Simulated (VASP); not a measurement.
# TaN in VASP: a series of runs, part 4 of 4

VASP 6.6.1.

## (7) Electric field gradients, PBE (equal xy, yz and zx shear strains of -1 %)

Input file INCAR:

```
PREC = Accurate
ENCUT = 520
EDIFF = 1E-8
ISMEAR = -1
SIGMA = 0.03
LREAL = F
LASPH = T
NELM = 120
ALGO = Normal
ISIF = 2
LWAVE = F
LCHARG = F
GGA = PE
LEFG = T
NBANDS = 33
GGA_COMPAT = F
```

Input file KPOINTS:

```
regular mesh
0
Gamma
  5 5 8
```

Input file POSCAR:

```
TaN
1.0
    5.1849992558     -0.0259249963     -0.0259249963
   -2.6149513333      4.5033035722     -0.0094892072
   -0.0145400000     -0.0145400000      2.9080000000
Ta N
3 3
Direct
    0.0000000000      0.0000000000      0.0000000000
    0.3333333333      0.6666666667      0.5000000000
    0.6666666667      0.3333333333      0.5000000000
    0.5000000000      0.0000000000      0.0000000000
    0.5000000000      0.5000000000      0.0000000000
    0.0000000000      0.5000000000      0.0000000000
```

Potentials or basis: VASP PAW PBE potentials, release 64 (Ta_pv, N).

Command:

```console
$ cat potpaw_PBE.64/Ta_pv/POTCAR potpaw_PBE.64/N/POTCAR > POTCAR
$ mpirun -np 1 vasp_std > vasp.out
```

OUTCAR:

```text
PREC = Accurate
   ENCUT = 520
   EDIFF = 1E-8
   ISMEAR = -1
   LREAL = F
   LASPH = T
   NELM = 120
   ISIF = 2
   GGA = PE

 ion  position               nearest neighbor table
   1  0.000  0.000  0.000-   5 2.58   5 2.58   4 2.59   4 2.59   6 2.60   6 2.60   2 3.30   3 3.30
                             3 3.32   2 3.32   2 3.33   3 3.33   2 3.33   3 3.33   2 3.34   3 3.34
   2  0.333  0.667  0.500-   6 2.07   4 2.08   5 2.09   5 2.10   6 2.10   4 2.10   3 2.98   3 2.99
                             3 3.01   1 3.30   1 3.32   1 3.33   1 3.33   1 3.34   1 3.34
   3  0.667  0.333  0.500-   6 2.07   4 2.08   5 2.09   5 2.10   6 2.10   4 2.10   2 2.98   2 2.99
                             2 3.01   1 3.30   1 3.32   1 3.33   1 3.33   1 3.34   1 3.34
   4  0.500  0.000  0.000-   3 2.08   2 2.08   2 2.10   3 2.10   1 2.59   1 2.59
   5  0.500  0.500  0.000-   3 2.09   2 2.09   2 2.10   3 2.10   1 2.58   1 2.58
   6  0.000  0.500  0.000-   2 2.07   3 2.07   2 2.10   3 2.10   1 2.60   1 2.60

  LATTYP: Found a triclinic cell.
 ALAT       =     5.9195981839
 B/A-ratio  =     0.4912618405
 C/A-ratio  =     0.8797008814
 COS(alpha) =     0.0036352536
 COS(beta)  =     0.4454032660
 COS(gamma) =     0.4825249174

  Lattice vectors:

 A1 = (   5.1704592558,  -0.0404649963,   2.8820750037)
 A2 = (  -0.0145400000,  -0.0145400000,   2.9080000000)
 A3 = (   2.6149513333,  -4.5033035722,   0.0094892072)

Analysis of symmetry for initial positions (statically):
=====================================================================
 Subroutine PRICEL returns:
 Original cell was already a primitive cell.

 Routine SETGRP: Setting up the symmetry group for a
 triclinic supercell.

 Subroutine GETGRP returns: Found  2 space group operations
 (whereof  2 operations were pure point group operations)
 out of a pool of  2 trial point group operations.

The static configuration has the point symmetry S_2 .

Analysis of symmetry for dynamics (positions and initial velocities):
=====================================================================
 Subroutine PRICEL returns:
 Original cell was already a primitive cell.

 Routine SETGRP: Setting up the symmetry group for a
 triclinic supercell.

 Subroutine GETGRP returns: Found  2 space group operations
 (whereof  2 operations were pure point group operations)
 out of a pool of  2 trial point group operations.

The dynamic configuration has the point symmetry S_2 .

 Subroutine INISYM returns: Found  2 space group operations
 (whereof  2 operations are pure point group operations),
 and found     1 'primitive' translations

----------------------------------------------------------------------------------------

                                     Primitive cell

  volume of cell :      67.7002

  direct lattice vectors                    reciprocal lattice vectors
     5.184999256 -0.025924996 -0.025924996     0.193433327  0.112324927  0.001528791
    -2.614951333  4.503303572 -0.009489207     0.001119153  0.222711424  0.001119153
    -0.014540000 -0.014540000  2.908000000     0.001728122  0.001728122  0.343896236

  length of vectors
     5.185128879  5.207475740  2.908072699     0.223686563  0.222717048  0.343904920
[... 114 lines left out ...]
   GGA     = PE    functional components
   LHFCALC =     F    Hartree Fock is set to
   AEXX    =    0.0000 exact exchange contribution
   IVDW    =     0    specifies the selected vdW correction
   LEPSILON=     F    determine dielectric tensor
   LRPA    =     F    only Hartree local field effects (RPA)
 non-spin polarized calculation
  energy-cutoff  :      520.00
  volume of cell :       67.70
 maximum number of plane-waves:      1846
   NGX = 19   NGY = 19   NGZ = 11

 number of electron      47.9999998 magnetization

 Free energy of the ion-electron system (eV)
  ---------------------------------------------------
  ext. energy  EPLUGINS =         0.00000000
  ---------------------------------------------------
  free energy    TOTEN  =       -64.71143874 eV

  energy without entropy =      -64.70836452  energy(sigma->0) =      -64.70990163

 E-fermi :   8.2358     XC(G=0): -13.0572

 val. band max:        8.2321293689   @ k =  -0.2000  -0.0000   0.2500
 cond. band min:       8.2593993667   @ k =   0.2000   0.0000   0.2500
 fundamental gap:      0.0272699978
 Fermi energy:         8.2357842654

 k-point     1 :       0.0000    0.0000    0.0000
  band No.  band energies     occupation
      1     -27.9964      2.00000
      2     -27.9883      2.00000
      3     -27.6015      2.00000
      4     -27.5963      2.00000
      5     -27.3734      2.00000
      6     -27.2657      2.00000
[... 853 lines left out ...]
     32      11.7830      0.00000
     33      12.1167      0.00000

 [... further k-points ...]

------------------------ aborting loop because EDIFF is reached ----------------------------------------

  FORCE on cell =-STRESS in cart. coord.  units (eV):
  Direction    XX          YY          ZZ          XY          YZ          ZX
  --------------------------------------------------------------------------------------
  -------------------------------------------------------------------------------------
  Total        4.5757598      4.6242746      5.1209635      0.5339830      0.9043496      0.9037701
  in kB      108.2889271    109.4370678    121.1915993     12.6371239     21.4021388     21.3884258
  external PRESSURE =     112.9725314 kB  Pullay stress =       0.0000000 kB

 VOLUME and BASIS-vectors are now :
 -----------------------------------------------------------------------------
  energy-cutoff  :      520.00
  volume of cell :       67.70
      direct lattice vectors                 reciprocal lattice vectors
     5.184999256 -0.025924996 -0.025924996     0.193433327  0.112324927  0.001528791
    -2.614951333  4.503303572 -0.009489207     0.001119153  0.222711424  0.001119153
    -0.014540000 -0.014540000  2.908000000     0.001728122  0.001728122  0.343896236

 POSITION                                       TOTAL-FORCE (eV/Angst)
 -----------------------------------------------------------------------------------
      0.00000      0.00000      0.00000        -0.000000      0.000000      0.000000
     -0.02224      2.98629      1.43903         0.154143     -0.000215      0.006339
      2.57775      1.47655      1.43355        -0.154143      0.000215     -0.006339
      2.59250     -0.01296     -0.01296        -0.000000      0.000000      0.000000
      1.28502      2.23869     -0.01771         0.000000      0.000000      0.000000
     -1.30748      2.25165     -0.00474         0.000000      0.000000      0.000000
 -----------------------------------------------------------------------------------
    total drift:                               -0.000000      0.000000     -0.000000

  FREE ENERGIE OF THE ION-ELECTRON SYSTEM (eV)
  ---------------------------------------------------
  free  energy   TOTEN  =       -64.7114387414 eV

  energy  without entropy=      -64.7083645232  energy(sigma->0) =      -64.70990163

 Electric field gradients (V/A^2)
---------------------------------------------------------------------
 ion       V_xx      V_yy      V_zz      V_xy      V_xz      V_yz
---------------------------------------------------------------------
   1     171.032   170.067  -341.099    -9.594   -10.985   -10.969
   2     182.722   182.969  -365.691    -7.107   -25.162   -25.164
   3     182.722   182.969  -365.691    -7.107   -25.162   -25.164
   4      32.647   -28.463    -4.185    -0.796    -0.289    -1.856
   5     -13.287    17.535    -4.248    25.875    -0.799    -0.032
   6     -13.080    17.210    -4.130   -27.004    -2.166    -1.358
---------------------------------------------------------------------

 Electric field gradients after diagonalization (V/A^2)
 (convention: |V_zz| > |V_xx| > |V_yy|)
----------------------------------------------------------------------
 ion       V_xx      V_yy      V_zz     asymmetry (V_yy - V_xx)/ V_zz
----------------------------------------------------------------------
   1     180.156   161.423  -341.579       0.055
   2     189.953   178.066  -368.020       0.032
   3     189.953   178.066  -368.020       0.032
   4     -28.615    -4.045    32.660       0.752
   5     -28.012    -4.233    32.246       0.737
   6     -29.157    -3.869    33.026       0.766
----------------------------------------------------------------------

           NMR quadrupolar parameters

 Cq : quadrupolar parameter    Cq=e*Q*V_zz/h
 eta: asymmetry parameters     (V_yy - V_xx)/ V_zz
 Q  : nuclear electric quadrupole moment in mb (millibarn)
----------------------------------------------------------------------
 ion       Cq(MHz)       eta       Q (mb)
----------------------------------------------------------------------
   1      -0.826       0.055       1.000
   2      -0.890       0.032       1.000
   3      -0.890       0.032       1.000
   4       0.079       0.752       1.000
   5       0.078       0.737       1.000
   6       0.080       0.766       1.000
----------------------------------------------------------------------
```

OSZICAR:

```text
N       E                     dE             d eps       ncg     rms          rms(c)
DAV:   1     0.450570765422E+03    0.45057E+03   -0.26000E+04  6674   0.153E+03
DAV:   2    -0.452922590105E+02   -0.49586E+03   -0.47267E+03  7646   0.449E+02
DAV:   3    -0.748432998782E+02   -0.29551E+02   -0.28933E+02  8271   0.105E+02
DAV:   4    -0.754436906055E+02   -0.60039E+00   -0.59559E+00  8415   0.145E+01
DAV:   5    -0.754573770103E+02   -0.13686E-01   -0.13669E-01  8578   0.173E+00    0.465E+01
DAV:   6    -0.652712631738E+02    0.10186E+02   -0.48172E+01  8455   0.387E+01    0.199E+01
DAV:   7    -0.649014823097E+02    0.36978E+00   -0.37446E+00  8603   0.142E+01    0.116E+01
DAV:   8    -0.647441758464E+02    0.15731E+00   -0.64837E-01  8464   0.510E+00    0.406E+00
DAV:   9    -0.647129198856E+02    0.31256E-01   -0.85940E-02  8241   0.269E+00    0.472E-01
DAV:  10    -0.647117488293E+02    0.11711E-02   -0.17300E-02  8557   0.721E-01    0.217E-01
DAV:  11    -0.647114524020E+02    0.29643E-03   -0.25997E-03  8297   0.335E-01    0.477E-02
DAV:  12    -0.647114397686E+02    0.12633E-04   -0.16375E-04  8381   0.901E-02    0.210E-02
DAV:  13    -0.647114386596E+02    0.11090E-05   -0.90720E-06  8262   0.212E-02    0.514E-03
DAV:  14    -0.647114389006E+02   -0.24099E-06   -0.11854E-06  8699   0.658E-03    0.240E-03
DAV:  15    -0.647114387652E+02    0.13538E-06   -0.19148E-07  8373   0.286E-03    0.755E-04
DAV:  16    -0.647114387503E+02    0.14895E-07   -0.28784E-08  7036   0.103E-03    0.142E-04
DAV:  17    -0.647114387414E+02    0.89149E-08   -0.17003E-09  4119   0.290E-04
   1 F= -.64711439E+02 E0= -.64709902E+02  d E =-.307422E-02
```

stdout:

```text
POSCAR found type information on POSCAR TaN
 POSCAR found :  2 types and       6 ions
 scaLAPACK will be used
 LDA part: xc-table for (Slater+PW92), standard interpolation
 POSCAR, INCAR and KPOINTS ok, starting setup
 FFT: planning ... GRIDC
 FFT: planning ... GRID_SOFT
 FFT: planning ... GRID
 WAVECAR not read
 entering main loop
ion   1
     0.0000657     0.1271593     0.2611732     5.8664580     0.2615901    -0.0317725
     0.0000905     0.1271593     0.2611732     5.8664580     0.2615901    -0.0317725
     0.0001247     0.1271593     0.2611732     5.8664581     0.2615901    -0.0317725
     0.0001717     0.1271593     0.2611732     5.8664582     0.2615901    -0.0317725

     0.0000657     8.8803776    10.1264396   273.1157723    10.1406051    -0.4450912
     0.0000905     8.8771532    10.1245584   273.0922625    10.1387184    -0.4451168
     0.0001247     8.8722470    10.1217372   273.0599804    10.1358886    -0.4451561
     0.0001717     8.8648145    10.1175278   273.0165431    10.1316660    -0.4452158
[... 45 lines left out ...]
ion   6
     0.0000281    13.7788638     0.6882282     2.7891214     1.1378083     7.7839172
     0.0000381    13.7788637     0.6882282     2.7891214     1.1378082     7.7839172
     0.0000517    13.7788636     0.6882282     2.7891214     1.1378082     7.7839171
     0.0000701    13.7788634     0.6882282     2.7891214     1.1378082     7.7839170

     0.0000281    27.8099681     1.4413178     4.6383462     2.3497319    15.6481209
     0.0000381    27.8099655     1.4413177     4.6383458     2.3497317    15.6481194
     0.0000517    27.8099611     1.4413175     4.6383452     2.3497313    15.6481170
     0.0000701    27.8099539     1.4413171     4.6383443     2.3497307    15.6481129
```

Wall time 6.4 min (1 thread of Oxide Virtual Turin-like, shared host); peak memory 0.28 GiB.

What came out:

* Free energy: -64.7114 eV
* Pressure: 11.3 GPa
* Largest force: 0.154 eV/Å
* Band gap on the k mesh: zero (bands 24 and 25 overlap by 2.01 eV)
* Largest electric field gradient by atom: Ta -341.6, -368.0 (each value once); N +32.7, +32.2, +33.0 V/Å²

Forces in eV/Å, atoms in the order of the input:
```
Ta   0.000  0.000  0.000
Ta   0.154  0.000  0.006
Ta  -0.154  0.000 -0.006
N    0.000  0.000  0.000
N    0.000  0.000  0.000
N    0.000  0.000  0.000
```

Levels at points of the mesh, in eV from the Fermi level:
```csv
k point,band 22,band 23,band 24,band 25,band 26,band 27
"(0.00, 0.00, 0.00)",-2.53,-2.08,-1.33,-1.18,0.80,0.81
"(0.00, 0.00, 0.50)",-3.10,-1.95,0.83,0.92,1.44,1.78
```

Electric field gradients, principal values (V/Å²):
| atom | least | middle | greatest (by size) |
| --- | --- | --- | --- |
| 1 Ta | 161.423 | 180.156 | -341.579 |
| 2 Ta | 178.066 | 189.953 | -368.020 |
| 3 Ta | 178.066 | 189.953 | -368.020 |
| 4 N | -4.045 | -28.615 | 32.660 |
| 5 N | -4.233 | -28.012 | 32.246 |
| 6 N | -3.869 | -29.157 | 33.026 |

Caveat: the cell differs from its parent crystal (equal xy, yz and zx shear strains of -1 %); the cell stands under pressure; without QUAD_EFG the Cq values of the log hold for a quadrupole moment of 1 mb, not for the nuclei; spin-orbit coupling is left out, which moves the levels of the heavy elements.

## (8) The runs side by side

| cell | gap on the mesh (eV) | pressure (GPa) |
| --- | --- | --- |
| a = 5.115, b = 5.115, c = 2.869 Å, angles 90.0, 90.0, 120.0°, 6 atoms | none | 26.7 |
| a = 5.168, b = 5.168, c = 2.898 Å, angles 90.0, 90.0, 120.0°, 6 atoms | none | 14.8 |
| a = 5.219, b = 5.219, c = 2.927 Å, angles 90.0, 90.0, 120.0°, 6 atoms | none | 4.6 |
| a = 5.287, b = 5.287, c = 2.965 Å, angles 90.0, 90.0, 120.0°, 6 atoms | none | -6.8 |
| a = 5.185, b = 5.207, c = 2.908 Å, angles 90.2, 90.6, 120.4°, 6 atoms | none | 11.3 |

Alike in all rows: task electric field gradients; level PBE; potentials or basis VASP PAW PBE potentials, release 64 (Ta_pv, N); no spin polarisation; k mesh 5 × 5 × 8; cutoff (eV) 520; smearing fermi-dirac 0.03 eV.

Caveats: spin-orbit coupling is left out, which moves the levels of the heavy elements; the cell stands under pressure (at least some runs); the stress differs along the axes, from 24 to 31 GPa (at least some runs); the stress differs along the axes, from -10 to -5 GPa (at least some runs).

Absolute energies hang on the potentials; compare differences alone.

The gap in the log of VASP goes by the Fermi energy; the results here count the filled bands.